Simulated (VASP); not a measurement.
# HfN (Fm-3m) in VASP: notebook

The runs below take HfN through single point, with PBEsol.

Program: VASP 6.6.1. These are calculated values, not measurements. Logs are shortened: lines on timing, memory, paths and dates and some standing lists are left out, and cuts for length are marked.

**1. The cell of the first run**

It takes space group Fm-3m (No. 225, cubic). Conventional cell: a = 4.477 Å, b = 4.477 Å, c = 4.477 Å, α = 90.00°, β = 90.00°, γ = 90.00°. Hf (site symmetry m-3m) has 6 N at 2.24 Å within 3.0 Å. N (site symmetry m-3m) has 6 Hf at 2.24 Å within 3.0 Å.

**2. Single point, PBEsol**

Contents of INCAR:

```
  PREC = Accurate
  ENCUT = 600
  EDIFF = 1E-6
  ISMEAR = -1
  SIGMA = 0.05
  LREAL = F
  LASPH = T
  NELM = 120
  ALGO = Normal
  ISIF = 2
  LWAVE = F
  LCHARG = T
  GGA = PS
  LELF = T
  LVHAR = T
  NBANDS = 14
  GGA_COMPAT = F
```

Contents of KPOINTS:

```
Automatic mesh
0
Gamma
  10 10 10
```

Contents of POSCAR:

```
HfN
1.0
    0.0000000000      2.2382766564      2.2382766564
    2.2382766564      0.0000000000      2.2382766564
    2.2382766564      2.2382766564      0.0000000000
Hf N
1 1
Direct
    0.0000000000      0.0000000000      0.0000000000
    0.5000000000      0.5000000000      0.5000000000
```

Potentials or basis: VASP PAW PBE potentials, release 64 (Hf_pv, N).

The run is started by

```bash
> cat potpaw_PBE.64/Hf_pv/POTCAR potpaw_PBE.64/N/POTCAR > POTCAR
> mpirun -np 1 vasp_std > vasp.out
```

OUTCAR:

```text
PREC = Accurate
   ENCUT = 600
   EDIFF = 1E-6
   ISMEAR = -1
   LREAL = F
   LASPH = T
   NELM = 120
   ISIF = 2
   GGA = PS

 ion  position               nearest neighbor table
   1  0.000  0.000  0.000-   2 2.24   2 2.24   2 2.24   2 2.24   2 2.24   2 2.24
   2  0.500  0.500  0.500-   1 2.24   1 2.24   1 2.24   1 2.24   1 2.24   1 2.24

  LATTYP: Found a face centered cubic cell.
 ALAT       =     4.4765533128

  Lattice vectors:

 A1 = (   0.0000000000,   2.2382766564,   2.2382766564)
 A2 = (   2.2382766564,   0.0000000000,   2.2382766564)
 A3 = (   2.2382766564,   2.2382766564,   0.0000000000)

Analysis of symmetry for initial positions (statically):
=====================================================================
 Subroutine PRICEL returns:
 Original cell was already a primitive cell.

 Routine SETGRP: Setting up the symmetry group for a
 face centered cubic supercell.

 Subroutine GETGRP returns: Found 48 space group operations
 (whereof 48 operations were pure point group operations)
 out of a pool of 48 trial point group operations.

The static configuration has the point symmetry O_h .

Analysis of symmetry for dynamics (positions and initial velocities):
=====================================================================
 Subroutine PRICEL returns:
 Original cell was already a primitive cell.

 Routine SETGRP: Setting up the symmetry group for a
 face centered cubic supercell.

 Subroutine GETGRP returns: Found 48 space group operations
 (whereof 48 operations were pure point group operations)
 out of a pool of 48 trial point group operations.

The dynamic configuration has the point symmetry O_h .

 Subroutine INISYM returns: Found 48 space group operations
 (whereof 48 operations are pure point group operations),
 and found     1 'primitive' translations

----------------------------------------------------------------------------------------

                                     Primitive cell

  volume of cell :      22.4270

  direct lattice vectors                    reciprocal lattice vectors
     0.000000000  2.238276656  2.238276656    -0.223386148  0.223386148  0.223386148
     2.238276656  0.000000000  2.238276656     0.223386148 -0.223386148  0.223386148
     2.238276656  2.238276656  0.000000000     0.223386148  0.223386148 -0.223386148

  length of vectors
     3.165401204  3.165401204  3.165401204     0.386916158  0.386916158  0.386916158

  position of ions in fractional coordinates (direct lattice)
     0.000000000  0.000000000  0.000000000
     0.500000000  0.500000000  0.500000000

[... 87 lines left out ...]
   NELECT =      15.0000    total number of electrons
   NUPDOWN=      -1.0000    fix difference up-down
   EMIN   =  10.00;   EMAX   =-10.00  energy-range for DOS
   EFERMI =   0.00;   METHOD = LEGACY
   ISMEAR =    -1;   SIGMA  =   0.05  broadening in eV -4-tet -1-fermi 0-gaus
   EFERMI_NEDOS =   21; number of points for ismear=-14 and -15
   IALGO  =     38    algorithm
   IMIX   =      4    mixing-type and parameters
     AMIX     =   0.40;   BMIX     =  1.00
     AMIX_MAG =   1.60;   BMIX_MAG =  1.00
  volume/ion in A,a.u.               =      11.21        75.67
  Fermi-wavevector in a.u.,A,eV,Ry     =   1.431687  2.705497 27.888247  2.049728
  Thomas-Fermi vector in A             =   2.551397
   LORBIT       =      0    0 simple, 1 ext, 2 COOP (PROOUT), +10 PAW based schemes
   GGA     = PS    functional components
   LHFCALC =     F    Hartree Fock is set to
   AEXX    =    0.0000 exact exchange contribution
   IVDW    =     0    specifies the selected vdW correction
   LEPSILON=     F    determine dielectric tensor
   LRPA    =     F    only Hartree local field effects (RPA)
 non-spin polarized calculation
  energy-cutoff  :      600.00
  volume of cell :       22.43
 maximum number of plane-waves:       763
 NGX is ok and might be reduce to    28

 number of electron      15.0000001 magnetization

 Free energy of the ion-electron system (eV)
  ---------------------------------------------------
  ext. energy  EPLUGINS =         0.00000000
  ---------------------------------------------------
  free energy    TOTEN  =       -22.98930312 eV

  energy without entropy =      -22.98301169  energy(sigma->0) =      -22.98615740

 E-fermi :   8.4786     XC(G=0): -13.0388

 val. band max:        8.4355553307   @ k =  -0.4000   0.3000   0.0000
 cond. band min:       8.4904417508   @ k =  -0.1000   0.1000   0.0000
 fundamental gap:      0.0548864201
 Fermi energy:         8.4786128824

 k-point     1 :       0.0000    0.0000    0.0000
  band No.  band energies     occupation
      1     -22.4979      2.00000
      2     -22.4979      2.00000
      3     -22.4979      2.00000
      4      -9.1615      2.00000
      5       5.4251      2.00000
      6       5.4251      2.00000
      7       5.4251      2.00000
      8       8.0605      1.99953
      9       8.0605      1.99953
     10       8.0605      1.99953
     11      10.4600      0.00000
     12      10.4600      0.00000
     13      10.5257      0.00000
     14      18.0523      0.00000
[... 377 lines left out ...]
      1     -23.2531      2.00000
      2     -22.7927      2.00000
      3     -22.7600      2.00000
      4      -7.6926      2.00000
      5       1.7785      2.00000
      6       3.7780      2.00000
      7       4.2996      2.00000
      8       5.8935      2.00000
      9      12.6740      0.00000
     10      13.2370      0.00000
     11      13.3925      0.00000
     12      13.5200      0.00000
     13      17.9311      0.00000
     14      20.0835      0.00000

 [... further k-points ...]

------------------------ aborting loop because EDIFF is reached ----------------------------------------

  FORCE on cell =-STRESS in cart. coord.  units (eV):
  Direction    XX          YY          ZZ          XY          YZ          ZX
  --------------------------------------------------------------------------------------
  -------------------------------------------------------------------------------------
  Total        0.3701957      0.3701957      0.3701957      0.0000000      0.0000000      0.0000000
  in kB       26.4466490     26.4466490     26.4466490      0.0000000      0.0000000      0.0000000
  external PRESSURE =      26.4466490 kB  Pullay stress =       0.0000000 kB

 VOLUME and BASIS-vectors are now :
 -----------------------------------------------------------------------------
  energy-cutoff  :      600.00
  volume of cell :       22.43
      direct lattice vectors                 reciprocal lattice vectors
     0.000000000  2.238276656  2.238276656    -0.223386148  0.223386148  0.223386148
     2.238276656  0.000000000  2.238276656     0.223386148 -0.223386148  0.223386148
     2.238276656  2.238276656  0.000000000     0.223386148  0.223386148 -0.223386148

 POSITION                                       TOTAL-FORCE (eV/Angst)
 -----------------------------------------------------------------------------------
      0.00000      0.00000      0.00000         0.000000      0.000000      0.000000
      2.23828      2.23828      2.23828        -0.000000     -0.000000     -0.000000
 -----------------------------------------------------------------------------------
    total drift:                                0.000000      0.000000      0.000000

  FREE ENERGIE OF THE ION-ELECTRON SYSTEM (eV)
  ---------------------------------------------------
  free  energy   TOTEN  =       -22.9893031201 eV

  energy  without entropy=      -22.9830116859  energy(sigma->0) =      -22.98615740
```

stdout:

```text
POSCAR found type information on POSCAR HfN
 POSCAR found :  2 types and       2 ions
 scaLAPACK will be used
 -----------------------------------------------------------------------------
|                                                                             |
|                                                                             |
|     You enforced a specific xc type in the INCAR file but a different       |
|     I HOPE YOU KNOW WHAT YOU ARE DOING!                                     |
|                                                                             |
 -----------------------------------------------------------------------------

 LDA part: xc-table for (Slater+PW92), standard interpolation
 POSCAR, INCAR and KPOINTS ok, starting setup
 FFT: planning ... GRIDC
 FFT: planning ... GRID_SOFT
 FFT: planning ... GRID
 WAVECAR not read
 entering main loop
```

Wall time 37 s (1 thread of Intel Xeon 8259CL, shared host); peak memory 0.17 GiB.

What came out:

| Item | Value |
| --- | --- |
| Free energy | -22.9893 eV |
| Pressure | 2.6 GPa |
| Band gap on the k mesh | zero (an odd number of electrons rules out a gap without spin polarisation) |

Caveat: the PAW data sets were made with another functional, which shifts forces and pressure a little; spin-orbit coupling is left out, which moves the levels of the heavy elements; an odd number of electrons without spin polarisation forces a metal; a magnetic or distorted state may lie lower.

**3. Single point, PBEsol**

This run uses another cell than the first one, of 11.04 Å³/atom.

Contents of INCAR:

```
PREC = Accurate
ENCUT = 600
EDIFF = 1E-6
ISMEAR = -1
SIGMA = 0.05
LREAL = False
LASPH = True
NELM = 120
ALGO = Normal
ISIF = 2
LWAVE = False
LCHARG = False
GGA = PS
NBANDS = 14
GGA_COMPAT = False
```

Contents of KPOINTS:

```
regular mesh
0
Gamma
  10 10 10
```

Contents of POSCAR:

```
HfN
1.0
    0.0000000000      2.2265099420      2.2265099420
    2.2265099420      0.0000000000      2.2265099420
    2.2265099420      2.2265099420      0.0000000000
Hf N
1 1
Direct
    0.0000000000      0.0000000000      0.0000000000
    0.5000000000      0.5000000000      0.5000000000
```

Potentials or basis: VASP PAW PBE potentials, release 64 (Hf_pv, N).

The run is started by

```bash
> cat potpaw_PBE.64/Hf_pv/POTCAR potpaw_PBE.64/N/POTCAR > POTCAR
> mpirun -np 1 vasp_std > vasp.out
```

Run time: 34 s. Hardware: 1 thread of Intel Xeon 8259CL, shared host; peak memory 0.17 GiB.

It converged, with:

| Item | Value |
| --- | --- |
| Free energy | -22.9776 eV |
| Pressure | 7.6 GPa |
| Band gap on the k mesh | zero (an odd number of electrons rules out a gap without spin polarisation) |

Levels at points of the mesh, in eV from the Fermi level:
```tsv
k point	band 6	band 7	band 8	band 9	band 10	band 11
(0.00, 0.00, 0.00)	-3.07	-3.07	-0.43	-0.43	-0.43	2.02
(0.50, 0.00, 0.00)	-6.43	-6.43	3.47	3.91	3.91	4.61
(0.50, 0.50, 0.00)	-4.07	-3.71	-3.71	4.30	5.87	5.87
```

Caveat: the cell stands under pressure; the PAW data sets were made with another functional, which shifts forces and pressure a little; spin-orbit coupling is left out, which moves the levels of the heavy elements; an odd number of electrons without spin polarisation forces a metal; a magnetic or distorted state may lie lower.

The gap in the log of VASP goes by the Fermi energy; the results here count the filled bands.